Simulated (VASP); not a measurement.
# P (P6_3/mmc) in VASP: further runs, part 2 of 2

VASP 6.6.1.

**4. Single point, LDA**

This run uses another cell than the first one, of 13.56 Å³/atom.

The input, INCAR:

```
SYSTEM = P
PREC     = Accurate       ! precision mode
ENCUT    = 520            ! plane-wave cutoff, eV
EDIFF    = 1E-6           ! SCF threshold, eV
ISMEAR   = -1             ! smearing method
SIGMA    = 0.02           ! smearing width, eV
LREAL    = .FALSE.        ! projectors in reciprocal space
LASPH    = .TRUE.         ! aspherical terms in the spheres
NELM     = 100            ! most SCF steps
ALGO     = Normal         ! electronic algorithm
ISIF     = 2              ! what is computed and relaxed
LWAVE    = .FALSE.        ! write WAVECAR
LCHARG   = .FALSE.        ! write CHGCAR
NBANDS   = 12             ! bands
```

The input, KPOINTS:

```
regular mesh
0
G
  19 19 10
  0 0 0
```

The input, POSCAR:

```
P
1.0
    2.6566665449      0.0000000000      0.0000000000
   -1.3283332724      2.3007407173      0.0000000000
    0.0000000000      0.0000000000      4.4371177833
P
2
Direct
    0.3333333333      0.6666666667      0.2500000000
    0.6666666667      0.3333333333      0.7500000000
```

Potentials or basis: VASP PAW LDA potentials, release 64 (P).

Run with:

```bash
$ cat potpaw_LDA.64/P/POTCAR > POTCAR
$ mpirun -np 1 vasp_std > vasp.out
```

OUTCAR:

```text
SYSTEM = P
   PREC = Accurate
   ENCUT = 520
   EDIFF = 1E-6
   ISMEAR = -1
   LREAL = .FALSE.
   LASPH = .TRUE.
   NELM = 100
   ISIF = 2

 ion  position               nearest neighbor table
   1  0.333  0.667  0.250-   2 2.70   2 2.70   2 2.70   2 2.70   2 2.70   2 2.70
   2  0.667  0.333  0.750-   1 2.70   1 2.70   1 2.70   1 2.70   1 2.70   1 2.70

  LATTYP: Found a hexagonal cell.
 ALAT       =     2.6566665449
 C/A-ratio  =     1.6701824291

  Lattice vectors:

 A1 = (   2.6566665449,   0.0000000000,   0.0000000000)
 A2 = (  -1.3283332724,   2.3007407173,   0.0000000000)
 A3 = (   0.0000000000,   0.0000000000,   4.4371177833)

Analysis of symmetry for initial positions (statically):
=====================================================================
 Subroutine PRICEL returns:
 Original cell was already a primitive cell.

 Routine SETGRP: Setting up the symmetry group for a
 hexagonal supercell.

 Subroutine GETGRP returns: Found 24 space group operations
 (whereof 12 operations were pure point group operations)
 out of a pool of 24 trial point group operations.

The static configuration has the point symmetry D_3d.
 The point group associated with its full space group is D_6h.

Analysis of symmetry for dynamics (positions and initial velocities):
=====================================================================
 Subroutine PRICEL returns:
 Original cell was already a primitive cell.

 Routine SETGRP: Setting up the symmetry group for a
 hexagonal supercell.

 Subroutine GETGRP returns: Found 24 space group operations
 (whereof 12 operations were pure point group operations)
 out of a pool of 24 trial point group operations.

The dynamic configuration has the point symmetry D_3d.
 The point group associated with its full space group is D_6h.

 Subroutine INISYM returns: Found 24 space group operations
 (whereof 12 operations are pure point group operations),
 and found     1 'primitive' translations

----------------------------------------------------------------------------------------

                                     Primitive cell

  volume of cell :      27.1210

  direct lattice vectors                    reciprocal lattice vectors
     2.656666545  0.000000000  0.000000000     0.376411561  0.217321316  0.000000000
    -1.328333272  2.300740717  0.000000000     0.000000000  0.434642632  0.000000000
     0.000000000  0.000000000  4.437117783     0.000000000  0.000000000  0.225371525

  length of vectors
     2.656666545  2.656666545  4.437117783     0.434642632  0.434642632  0.225371525

  position of ions in fractional coordinates (direct lattice)
     0.333333333  0.666666667  0.250000000
     0.666666667  0.333333333  0.750000000

  ion indices of the primitive-cell ions
   primitive index   ion index
                 1           1
                 2           2

----------------------------------------------------------------------------------------

 KPOINTS: regular mesh

Automatic generation of k-mesh.
 Grid dimensions read from file:
 generate k-points for:   19   19   10

 Generating k-lattice:

  Cartesian coordinates                     Fractional coordinates (reciprocal lattice)
     0.019811135  0.011437964  0.000000000     0.052631579  0.000000000  0.000000000
     0.000000000  0.022875928  0.000000000     0.000000000  0.052631579  0.000000000
[... 41 lines left out ...]
   number of dos      NEDOS =    301   number of ions     NIONS =      2
   total plane-waves  NPLWV =  14400
   dimension x,y,z NGX =    20 NGY =   20 NGZ =   36
   dimension x,y,z NGXF=    40 NGYF=   40 NGZF=   72
   ions per type =               2
   NGX,Y,Z   is equivalent  to a cutoff of  12.52, 12.52, 13.49 a.u.
   NGXF,Y,Z  is equivalent  to a cutoff of  25.03, 25.03, 26.98 a.u.
 SYSTEM =  P
   PREC   = accura    normal or accurate (medium, high low for compatibility)
   ISTART =      0    job   : 0-new  1-cont  2-samecut
   ICHARG =      2    charge: 1-file 2-atom 10-const
   ISPIN  =      1    spin polarized calculation?
   LNONCOLLINEAR =      F non collinear calculations
   LSORBIT =      F    spin-orbit coupling
   LASPH  =      T    aspherical Exc in radial PAW
   ENCUT  =  520.0 eV  38.22 Ry    6.18 a.u.   4.94  4.94  8.25*2*pi/ulx,y,z
   NELM   =    100;   NELMIN=  2; NELMDL= -5     # of ELM steps
   EDIFF  = 0.1E-05   stopping-criterion for ELM
   LREAL  =      F    real-space projection
   EDIFFG = 0.1E-04   stopping-criterion for IOM
   NSW    =      0    number of steps for IOM
   IBRION =     -1    ionic relax: 0-MD 1-quasi-New 2-CG
   NFREE  =      0    steps in history (QN), initial steepest desc. (CG)
   ISIF   =      2    stress and relaxation
   ISYM   =      2    0-nonsym 1-usesym 2-fastsym
   POTIM  = 0.5000    time-step for ionic-motion
   TEBEG  =    0.0;   TEEND  =   0.0 temperature during run
   PSTRESS=    0.0 pullay stress
   NELECT =      10.0000    total number of electrons
   NUPDOWN=      -1.0000    fix difference up-down
   EMIN   =  10.00;   EMAX   =-10.00  energy-range for DOS
   EFERMI =   0.00;   METHOD = LEGACY
   ISMEAR =    -1;   SIGMA  =   0.02  broadening in eV -4-tet -1-fermi 0-gaus
   EFERMI_NEDOS =   21; number of points for ismear=-14 and -15
   IALGO  =     38    algorithm
   IMIX   =      4    mixing-type and parameters
     AMIX     =   0.40;   BMIX     =  1.00
     AMIX_MAG =   1.60;   BMIX_MAG =  1.00
  volume/ion in A,a.u.               =      13.56        91.51
  Fermi-wavevector in a.u.,A,eV,Ry     =   1.173923  2.218393 18.750123  1.378095
  Thomas-Fermi vector in A             =   2.310328
   LORBIT       =      0    0 simple, 1 ext, 2 COOP (PROOUT), +10 PAW based schemes
   GGA     = CA    functional components
   LHFCALC =     F    Hartree Fock is set to
   AEXX    =    0.0000 exact exchange contribution
   IVDW    =     0    specifies the selected vdW correction
   LEPSILON=     F    determine dielectric tensor
   LRPA    =     F    only Hartree local field effects (RPA)
 non-spin polarized calculation
  energy-cutoff  :      520.00
  volume of cell :       27.12
 maximum number of plane-waves:       760
 NGX is ok and might be reduce to    20

 number of electron      10.0000000 magnetization

 number of electron       9.9999999 magnetization

 Free energy of the ion-electron system (eV)
  ---------------------------------------------------
  ext. energy  EPLUGINS =         0.00000000
  ---------------------------------------------------
  free energy    TOTEN  =       -10.70305291 eV

  energy without entropy =      -10.70203847  energy(sigma->0) =      -10.70254569

 E-fermi :  10.7867     XC(G=0): -11.8472

 val. band max:       10.7820125288   @ k =   0.1579   0.0526   0.0000
 cond. band min:      10.7947682085   @ k =   0.3684  -0.0000   0.4000
 fundamental gap:      0.0127556796
 Fermi energy:        10.7867082425

 k-point     1 :       0.0000    0.0000    0.0000
  band No.  band energies     occupation
      1      -6.2605      2.00000
      2      -0.2700      2.00000
      3       2.1167      2.00000
      4      16.1287      0.00000
      5      16.1287      0.00000
      6      17.7729      0.00000
      7      17.9405      0.00000
      8      17.9405      0.00000
      9      21.6344      0.00000
     10      21.9236      0.00000
     11      22.8219      0.00000
     12      22.8219      0.00000
[... 331 lines left out ...]
 k-point    24 :       0.3158    0.1053    0.0000
  band No.  band energies     occupation
      1      -2.4939      2.00000
      2       3.0579      2.00000
      3       4.8616      2.00000
      4       5.6640      2.00000
      5       9.4192      2.00000
      6      10.4790      2.00000
      7      12.3173      0.00000
      8      14.6723      0.00000
      9      18.5261      0.00000
     10      18.7608      0.00000
     11      23.2725      0.00000
     12      23.7034      0.00000

 [... further k-points ...]

------------------------ aborting loop because EDIFF is reached ----------------------------------------

  FORCE on cell =-STRESS in cart. coord.  units (eV):
  Direction    XX          YY          ZZ          XY          YZ          ZX
  --------------------------------------------------------------------------------------
  -------------------------------------------------------------------------------------
  Total        0.3056701      0.3056701      0.4551089      0.0000000     -0.0000000      0.0000000
  in kB       18.0575119     18.0575119     26.8856335      0.0000000     -0.0000000      0.0000000
  external PRESSURE =      21.0002191 kB  Pullay stress =       0.0000000 kB

 VOLUME and BASIS-vectors are now :
 -----------------------------------------------------------------------------
  energy-cutoff  :      520.00
  volume of cell :       27.12
      direct lattice vectors                 reciprocal lattice vectors
     2.656666545  0.000000000  0.000000000     0.376411561  0.217321316  0.000000000
    -1.328333272  2.300740717  0.000000000     0.000000000  0.434642632  0.000000000
     0.000000000  0.000000000  4.437117783     0.000000000  0.000000000  0.225371525

 POSITION                                       TOTAL-FORCE (eV/Angst)
 -----------------------------------------------------------------------------------
     -0.00000      1.53383      1.10928        -0.000000     -0.000000      0.000000
      1.32833      0.76691      3.32784         0.000000      0.000000      0.000000
 -----------------------------------------------------------------------------------
    total drift:                                0.000000     -0.000000      0.000000

  FREE ENERGIE OF THE ION-ELECTRON SYSTEM (eV)
  ---------------------------------------------------
  free  energy   TOTEN  =       -10.7030529095 eV

  energy  without entropy=      -10.7020384704  energy(sigma->0) =      -10.70254569
```

It took 19 s on 1 thread of Intel Xeon 8481C, shared host; peak memory 0.17 GiB.

What came out:

- Free energy: -10.7031 eV
- Pressure: 2.1 GPa
- Band gap on the k mesh: zero (bands 5 and 6 overlap by 11.29 eV)

Levels at points of the mesh, in eV from the Fermi level:
| k point | band 2 | band 3 | band 4 | band 5 | band 6 | band 7 | band 8 | band 9 |
| --- | --- | --- | --- | --- | --- | --- | --- | --- |
| (0.00, 0.00, 0.00) | -11.06 | -8.67 | 5.34 | 5.34 | 6.99 | 7.15 | 7.15 | 10.85 |
| (0.00, 0.00, 0.50) | -15.28 | -1.31 | -1.31 | 6.35 | 6.35 | 6.35 | 6.35 | 11.42 |

**5. Single point, LDA**

The input, INCAR:

```
ALGO     = Normal         # electronic algorithm
EDIFF    = 1E-6           # SCF threshold, eV
ENCUT    = 520            # plane-wave cutoff, eV
ISIF     = 2              # what is computed and relaxed
ISMEAR   = -1             # smearing method
LASPH    = True           # aspherical terms in the spheres
LCHARG   = False          # write CHGCAR
LREAL    = False          # projectors in reciprocal space
LWAVE    = False          # write WAVECAR
NBANDS   = 12             # bands
NELM     = 80             # most SCF steps
PREC     = Accurate       # precision mode
SIGMA    = 0.02           # smearing width, eV
```

The input, KPOINTS:

```
k-points
0
Gamma
  19 19 10
```

The input, POSCAR:

```
P
1.0
    2.6746175390      0.0000000000      0.0000000000
   -1.3373087695      2.3162867342      0.0000000000
    0.0000000000      0.0000000000      4.4670992183
P
2
Direct
    0.3333333333      0.6666666667      0.2500000000
    0.6666666667      0.3333333333      0.7500000000
```

Run with:

```bash
$ cat potpaw_LDA.64/P/POTCAR > POTCAR
$ mpirun -np 1 vasp_std > vasp.out
```

Wall time 36 s (1 thread of Intel Xeon (Emerald Rapids), shared host); peak memory 0.17 GiB.

It converged, with:

* Free energy: -10.7066 eV
* Pressure: -0.2 GPa
* Band gap on the k mesh: zero (bands 5 and 6 overlap by 11.01 eV)

Stress tensor (GPa, compression positive):
```
-0.50  0.00  0.00
 0.00 -0.50  0.00
 0.00  0.00  0.54
```

Levels at points of the mesh, in eV from the Fermi level:
| k point | band 2 | band 3 | band 4 | band 5 | band 6 | band 7 | band 8 | band 9 |
| --- | --- | --- | --- | --- | --- | --- | --- | --- |
| (0.00, 0.00, 0.00) | -10.96 | -8.48 | 5.23 | 5.23 | 6.82 | 7.01 | 7.01 | 10.83 |
| (0.00, 0.00, 0.50) | -15.07 | -1.28 | -1.28 | 6.21 | 6.21 | 6.21 | 6.21 | 11.39 |

**6. The runs side by side**

| cell | k mesh | gap on the mesh (eV) | pressure (GPa) |
| --- | --- | --- | --- |
| a = 2.675, b = 2.675, c = 4.467 Å, angles 90.0, 90.0, 120.0°, 2 atoms | 18 × 18 × 10 | none | 0.0 |
| a = 2.692, b = 2.692, c = 4.497 Å, angles 90.0, 90.0, 120.0°, 2 atoms | 18 × 18 × 10 | none | -2.2 |
| a = 2.657, b = 2.657, c = 4.437 Å, angles 90.0, 90.0, 120.0°, 2 atoms | 19 × 19 × 10 | none | 2.1 |
| a = 2.675, b = 2.675, c = 4.467 Å, angles 90.0, 90.0, 120.0°, 2 atoms | 19 × 19 × 10 | none | -0.2 |

Alike in all rows: task single point; level LDA; potentials or basis VASP PAW LDA potentials, release 64 (P); no spin polarisation; cutoff (eV) 520; smearing fermi-dirac 0.02 eV.

Total energies depend on the potentials used, so only differences within one code and one set of settings carry meaning.

The gap in the log of VASP goes by the Fermi energy; the results here count the filled bands.